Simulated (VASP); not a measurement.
# PrBi3H (Pm-3m) in VASP: single point with PBE

Aim: the single point of PrBi3H with PBE.

Program: VASP 6.6.1. These are calculated values, not measurements. Logs are shortened: lines on timing, memory, paths and dates and some standing lists are left out, and cuts for length are marked.

### Step 1. The cell of the first run

It takes space group Pm-3m (No. 221, cubic). The conventional cell has a = 5.042 Å, b = 5.042 Å, c = 5.042 Å, α = 90.00°, β = 90.00°, γ = 90.00°. Pr (site symmetry m-3m) has 12 Bi at 3.56 Å and 8 H at 4.37 Å within 4.7 Å. Bi (site symmetry 4/mmm) has 2 H at 2.52 Å within 3.3 Å. H (site symmetry m-3m) has 6 Bi at 2.52 Å within 3.3 Å.

The cell was generated, and may not be a known phase.

### Step 2. Single point, PBE

The input, INCAR:

```
SYSTEM = PrBi3H
ALGO = All
EDIFF = 1E-6
ENCUT = 690
GGA = PE
GGA_COMPAT = .FALSE.
ISEARCH = 1
ISIF = 2
ISMEAR = 0
KPAR = 4
LASPH = .TRUE.
LCHARG = .TRUE.
LMAXMIX = 6
LREAL = .FALSE.
LVHAR = .TRUE.
LWAVE = .FALSE.
NBANDS = 38
NELM = 300
PREC = Accurate
SIGMA = 0.1
```

The input, KPOINTS:

```
k-points
0
G
  8 8 8
  0 0 0
```

The input, POSCAR:

```
PrBi3H
1.0
    5.0415185988      0.0000000000      0.0000000000
    0.0000000000      5.0415185988      0.0000000000
    0.0000000000      0.0000000000      5.0415185988
Pr Bi H
1 3 1
Direct
    0.0000000000      0.0000000000      0.0000000000
    0.5000000000      0.5000000000      0.0000000000
    0.5000000000      0.0000000000      0.5000000000
    0.0000000000      0.5000000000      0.5000000000
    0.5000000000      0.5000000000      0.5000000000
```

Potentials or basis: VASP PAW PBE potentials, release 64 (Pr, Bi_d, H).

The run is started by

```console
$ cat potpaw_PBE.64/Pr/POTCAR potpaw_PBE.64/Bi_d/POTCAR potpaw_PBE.64/H/POTCAR > POTCAR
$ mpirun -np 4 vasp_std > vasp.out
```

OUTCAR:

```text
SYSTEM = PrBi3H
   EDIFF = 1E-6
   ENCUT = 690
   GGA = PE
   ISIF = 2
   ISMEAR = 0
   LASPH = .TRUE.
   LREAL = .FALSE.
   NELM = 300
   PREC = Accurate

 ion  position               nearest neighbor table
   1  0.000  0.000  0.000-   2 3.56   3 3.56   4 3.56   3 3.56   4 3.56   2 3.56   4 3.56   4 3.56
                             2 3.56   3 3.56   3 3.56   2 3.56
   2  0.500  0.500  0.000-   1 3.56   3 3.56   4 3.56   3 3.56   4 3.56   1 3.56   3 3.56   3 3.56
                             1 3.56   4 3.56   4 3.56   1 3.56
   3  0.500  0.000  0.500-   1 3.56   2 3.56   4 3.56   1 3.56   2 3.56   2 3.56   4 3.56   2 3.56
                             1 3.56   4 3.56   1 3.56   4 3.56
   4  0.000  0.500  0.500-   1 3.56   2 3.56   3 3.56   1 3.56   2 3.56   1 3.56   3 3.56   1 3.56
                             2 3.56   3 3.56   2 3.56   3 3.56
   5  0.500  0.500  0.500-

  LATTYP: Found a simple cubic cell.
 ALAT       =     5.0415185988

  Lattice vectors:

 A1 = (   5.0415185988,   0.0000000000,   0.0000000000)
 A2 = (   0.0000000000,   5.0415185988,   0.0000000000)
 A3 = (   0.0000000000,   0.0000000000,   5.0415185988)

Analysis of symmetry for initial positions (statically):
=====================================================================
 Subroutine PRICEL returns:
 Original cell was already a primitive cell.

 Routine SETGRP: Setting up the symmetry group for a
 simple cubic supercell.

 Subroutine GETGRP returns: Found 48 space group operations
 (whereof 48 operations were pure point group operations)
 out of a pool of 48 trial point group operations.

The static configuration has the point symmetry O_h .

Analysis of symmetry for dynamics (positions and initial velocities):
=====================================================================
 Subroutine PRICEL returns:
 Original cell was already a primitive cell.

 Routine SETGRP: Setting up the symmetry group for a
 simple cubic supercell.

 Subroutine GETGRP returns: Found 48 space group operations
 (whereof 48 operations were pure point group operations)
 out of a pool of 48 trial point group operations.

The dynamic configuration has the point symmetry O_h .

 Subroutine INISYM returns: Found 48 space group operations
 (whereof 48 operations are pure point group operations),
 and found     1 'primitive' translations

----------------------------------------------------------------------------------------

                                     Primitive cell

  volume of cell :     128.1398

  direct lattice vectors                    reciprocal lattice vectors
     5.041518599  0.000000000  0.000000000     0.198352933  0.000000000  0.000000000
     0.000000000  5.041518599  0.000000000     0.000000000  0.198352933  0.000000000
     0.000000000  0.000000000  5.041518599     0.000000000  0.000000000  0.198352933

  length of vectors
     5.041518599  5.041518599  5.041518599     0.198352933  0.198352933  0.198352933

  position of ions in fractional coordinates (direct lattice)
     0.000000000  0.000000000  0.000000000
     0.500000000  0.500000000  0.000000000
     0.500000000  0.000000000  0.500000000
     0.000000000  0.500000000  0.500000000
     0.500000000  0.500000000  0.500000000

  ion indices of the primitive-cell ions
   primitive index   ion index
                 1           1
                 2           2
                 3           3
                 4           4
                 5           5

----------------------------------------------------------------------------------------

 KPOINTS: k-points

Automatic generation of k-mesh.
 Grid dimensions read from file:
 generate k-points for:    8    8    8

 Generating k-lattice:

  Cartesian coordinates                     Fractional coordinates (reciprocal lattice)
     0.024794117  0.000000000  0.000000000     0.125000000  0.000000000  0.000000000
     0.000000000  0.024794117  0.000000000     0.000000000  0.125000000  0.000000000
     0.000000000  0.000000000  0.024794117     0.000000000  0.000000000  0.125000000

  Length of vectors
     0.024794117  0.024794117  0.024794117

  Shift w.r.t. Gamma in fractional coordinates (k-lattice)
     0.000000000  0.000000000  0.000000000

 Subroutine IBZKPT returns following result:
 ===========================================

 Found     35 irreducible k-points:

 Following reciprocal coordinates:
            Coordinates               Weight
  0.000000  0.000000  0.000000      1.000000
  0.125000  0.000000  0.000000      6.000000
  0.250000  0.000000  0.000000      6.000000
  0.375000  0.000000  0.000000      6.000000
  0.500000  0.000000  0.000000      3.000000
  0.125000  0.125000  0.000000     12.000000
[... 16 lines left out ...]
  0.375000  0.375000  0.125000     24.000000
  0.500000  0.375000  0.125000     24.000000
 [... further k-points ...]
   k-points           NKPTS =     35   k-points in BZ     NKDIM =     35   number of bands    NBANDS=     38
   number of dos      NEDOS =    301   number of ions     NIONS =      5
   total plane-waves  NPLWV = 110592
   dimension x,y,z NGX =    48 NGY =   48 NGZ =   48
   dimension x,y,z NGXF=    96 NGYF=   96 NGZF=   96
   ions per type =               1   3   1
   NGX,Y,Z   is equivalent  to a cutoff of  15.83, 15.83, 15.83 a.u.
   NGXF,Y,Z  is equivalent  to a cutoff of  31.66, 31.66, 31.66 a.u.
 SYSTEM =  PrBi3H
   PREC   = accura    normal or accurate (medium, high low for compatibility)
   ISTART =      0    job   : 0-new  1-cont  2-samecut
   ICHARG =      2    charge: 1-file 2-atom 10-const
   ISPIN  =      1    spin polarized calculation?
   LNONCOLLINEAR =      F non collinear calculations
   LSORBIT =      F    spin-orbit coupling
   LASPH  =      T    aspherical Exc in radial PAW
   ENCUT  =  690.0 eV  50.71 Ry    7.12 a.u.  10.80 10.80 10.80*2*pi/ulx,y,z
   NELM   =    300;   NELMIN=  2; NELMDL= -5     # of ELM steps
   EDIFF  = 0.1E-05   stopping-criterion for ELM
   LREAL  =      F    real-space projection
   EDIFFG = 0.1E-04   stopping-criterion for IOM
   NSW    =      0    number of steps for IOM
   IBRION =     -1    ionic relax: 0-MD 1-quasi-New 2-CG
   NFREE  =      0    steps in history (QN), initial steepest desc. (CG)
   ISIF   =      2    stress and relaxation
   ISYM   =      2    0-nonsym 1-usesym 2-fastsym
   POTIM  = 0.5000    time-step for ionic-motion
   TEBEG  =    0.0;   TEEND  =   0.0 temperature during run
   PSTRESS=    0.0 pullay stress
   NELECT =      59.0000    total number of electrons
   NUPDOWN=      -1.0000    fix difference up-down
   EMIN   =  10.00;   EMAX   =-10.00  energy-range for DOS
   EFERMI =   0.00;   METHOD = LEGACY
   ISMEAR =     0;   SIGMA  =   0.10  broadening in eV -4-tet -1-fermi 0-gaus
   EFERMI_NEDOS =   21; number of points for ismear=-14 and -15
   IALGO  =     58    algorithm
   IMIX   =      4    mixing-type and parameters
     AMIX     =   0.40;   BMIX     =  1.00
     AMIX_MAG =   1.60;   BMIX_MAG =  1.00
  volume/ion in A,a.u.               =      25.63       172.95
  Fermi-wavevector in a.u.,A,eV,Ry     =   1.264147  2.388891 21.743018  1.598067
  Thomas-Fermi vector in A             =   2.397467
   LORBIT       =      0    0 simple, 1 ext, 2 COOP (PROOUT), +10 PAW based schemes
   GGA     = PE    functional components
   LHFCALC =     F    Hartree Fock is set to
   AEXX    =    0.0000 exact exchange contribution
   IVDW    =     0    specifies the selected vdW correction
   LEPSILON=     F    determine dielectric tensor
   LRPA    =     F    only Hartree local field effects (RPA)
 non-spin polarized calculation
 Gauss-broadening in eV      SIGMA  =   0.10
  energy-cutoff  :      690.00
  volume of cell :      128.14
 maximum number of plane-waves:      5300
 NGX is ok and might be reduce to    48

 number of electron      58.9999994 magnetization

 Free energy of the ion-electron system (eV)
  ---------------------------------------------------
  ext. energy  EPLUGINS =         0.00000000
  ---------------------------------------------------
  free energy    TOTEN  =       -20.72463299 eV

  energy without entropy =      -20.60723727  energy(sigma->0) =      -20.66593513

 E-fermi :   7.8174     XC(G=0): -10.3044

 val. band max:        7.8122008241   @ k =   0.5000   0.3750   0.3750
 cond. band min:       7.8237203611   @ k =   0.5000   0.1250   0.0000
 fundamental gap:      0.0115195370
 Fermi energy:         7.8173761784

 k-point     1 :       0.0000    0.0000    0.0000
  band No.  band energies     occupation
      1     -28.4256      2.00000
      2     -15.3424      2.00000
      3     -15.3030      2.00000
      4     -15.3030      2.00000
      5     -15.3030      2.00000
      6     -15.2143      2.00000
[... 30 lines left out ...]
     37       8.7639      0.00000
     38       8.8008      0.00000

 k-point     2 :       0.1250    0.0000    0.0000
  band No.  band energies     occupation
      1     -28.4255      2.00000
      2     -15.3381      2.00000
      3     -15.3025      2.00000
      4     -15.2961      2.00000
      5     -15.2961      2.00000
      6     -15.2181      2.00000
[... 30 lines left out ...]
     37       8.6694      0.00000
     38       9.0900      0.00000

 k-point     3 :       0.2500    0.0000    0.0000
  band No.  band energies     occupation
      1     -28.4251      2.00000
      2     -15.3264      2.00000
      3     -15.3013      2.00000
      4     -15.2764      2.00000
      5     -15.2764      2.00000
      6     -15.2287      2.00000
[... 30 lines left out ...]
     37       8.6383      0.00000
     38       9.1635      0.00000

 k-point     4 :       0.3750    0.0000    0.0000
  band No.  band energies     occupation
      1     -28.4247      2.00000
      2     -15.3113      2.00000
      3     -15.3002      2.00000
      4     -15.2465      2.00000
      5     -15.2465      2.00000
      6     -15.2426      2.00000
[... 30 lines left out ...]
     37       8.9030      0.00000
     38       8.9367      0.00000
[... 703 lines left out ...]
      4     -15.2615      2.00000
      5     -15.2377      2.00000
      6     -15.2123      2.00000
[... 30 lines left out ...]
     37       8.5681      0.00000
     38       9.2362      0.00000

 k-point    23 :       0.3750    0.3750    0.1250
  band No.  band energies     occupation
      1     -28.4239      2.00000
      2     -15.2888      2.00000
      3     -15.2595      2.00000
      4     -15.2535      2.00000
      5     -15.2445      2.00000
      6     -15.2333      2.00000
[... 30 lines left out ...]
     37       8.7879      0.00000
     38       9.0943      0.00000

 k-point    24 :       0.5000    0.3750    0.1250
  band No.  band energies     occupation
      1     -28.4237      2.00000
      2     -15.2800      2.00000
      3     -15.2671      2.00000
      4     -15.2522      2.00000
      5     -15.2421      2.00000
      6     -15.2118      2.00000
[... 30 lines left out ...]
     37       9.0059      0.00000
     38       9.3475      0.00000

 [... further k-points ...]

------------------------ aborting loop because EDIFF is reached ----------------------------------------

  FORCE on cell =-STRESS in cart. coord.  units (eV):
  Direction    XX          YY          ZZ          XY          YZ          ZX
  --------------------------------------------------------------------------------------
  -------------------------------------------------------------------------------------
  Total       -1.4213766     -1.4213766     -1.4213766      0.0000000      0.0000000      0.0000000
  in kB      -17.7719718    -17.7719718    -17.7719718      0.0000000      0.0000000      0.0000000
  external PRESSURE =     -17.7719718 kB  Pullay stress =       0.0000000 kB

 VOLUME and BASIS-vectors are now :
 -----------------------------------------------------------------------------
  energy-cutoff  :      690.00
  volume of cell :      128.14
      direct lattice vectors                 reciprocal lattice vectors
     5.041518599  0.000000000  0.000000000     0.198352933  0.000000000  0.000000000
     0.000000000  5.041518599  0.000000000     0.000000000  0.198352933  0.000000000
     0.000000000  0.000000000  5.041518599     0.000000000  0.000000000  0.198352933

 POSITION                                       TOTAL-FORCE (eV/Angst)
 -----------------------------------------------------------------------------------
      0.00000      0.00000      0.00000         0.000000      0.000000      0.000000
      2.52076      2.52076      0.00000         0.000000      0.000000      0.000000
      2.52076      0.00000      2.52076         0.000000      0.000000      0.000000
      0.00000      2.52076      2.52076         0.000000      0.000000      0.000000
      2.52076      2.52076      2.52076         0.000000      0.000000      0.000000
 -----------------------------------------------------------------------------------
    total drift:                                0.000000      0.000000     -0.000000

  FREE ENERGIE OF THE ION-ELECTRON SYSTEM (eV)
  ---------------------------------------------------
  free  energy   TOTEN  =       -20.7246329930 eV

  energy  without entropy=      -20.6072475513  energy(sigma->0) =      -20.66594027
```

It took 5.1 min on 4 MPI ranks of Intel Xeon Platinum 8488C (Sapphire Rapids), shared host; peak memory 0.71 GiB.

Results:

- Free energy: -20.7246 eV
- Pressure: -1.8 GPa
- Band gap on the k mesh: zero (an odd number of electrons rules out a gap without spin polarisation)

Caveat: spin-orbit coupling is left out, which moves the levels of the heavy elements; semilocal functionals describe open f shells poorly, which spoils levels, moments and volumes.
